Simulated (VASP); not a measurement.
Set up this calculation in VASP 6.6.1, as the native input.

| Item | Value |
| --- | --- |
| Task | single point |
| Functional | PBE |
| Potentials or basis | VASP PAW PBE potentials, release 64 (Rb_sv, Pd, N) |
| Cutoff | 600 eV |
| k mesh | 3 × 3 × 2 |
| Occupations | gaussian, width 0.15 eV |
| Spin | no spin polarisation |
| Dipole correction | no |
| Further INCAR settings | ALGO = Normal; EDIFF = 1e-06; NBANDS = 42 |

The structure of RbPd4N3 lies in POSCAR:

```
RbPd4N3
1.0
    6.2169919583     -0.0000000032      0.0000000000
   -3.1084959763      5.3840729726      0.0000000000
    0.0000000000      0.0000000000      4.1385627102
Rb Pd N
1 4 3
Direct
    0.0000000000      0.0000000000      0.5000000000
    0.5000000000      0.0000000000      0.5000000000
    0.0000000000      0.5000000000      0.5000000000
    0.5000000000      0.5000000000      0.5000000000
    0.0000000000      0.0000000000      0.0000000000
    0.5000000000      0.0000000000      0.0000000000
    0.0000000000      0.5000000000      0.0000000000
    0.5000000000      0.5000000000      0.0000000000
```

The cell was generated, and may not be a known phase.

These files were run (other wordings do the same):

INCAR

```
  PREC = Accurate
  ENCUT = 600
  EDIFF = 1E-6
  ISMEAR = 0
  SIGMA = 0.15
  LREAL = False
  LASPH = True
  NELM = 120
  ALGO = Normal
  ISIF = 2
  LWAVE = False
  LCHARG = False
  GGA = PE
  NBANDS = 42
  GGA_COMPAT = False
```

KPOINTS

```
regular mesh
0
Gamma
  3 3 2
```

Potentials or basis: VASP PAW PBE potentials, release 64 (Rb_sv, Pd, N).

The run is started by

```sh
$ cat potpaw_PBE.64/Rb_sv/POTCAR potpaw_PBE.64/Pd/POTCAR potpaw_PBE.64/N/POTCAR > POTCAR
$ mpirun -np 1 vasp_std > vasp.out
```

It gave:

```json
{
 "Pressure": "1.6 GPa",
 "Band gap on the k mesh": "zero (bands 32 and 33 overlap by 2.01 eV)"
}
```

Caveat: the k points lie up to 0.76 Å⁻¹ apart, too coarse for converged energies and pressures of a metal.

Run time: 61 s on 1 thread of Intel Xeon 8481C (shared host), peak memory 0.29 GiB.
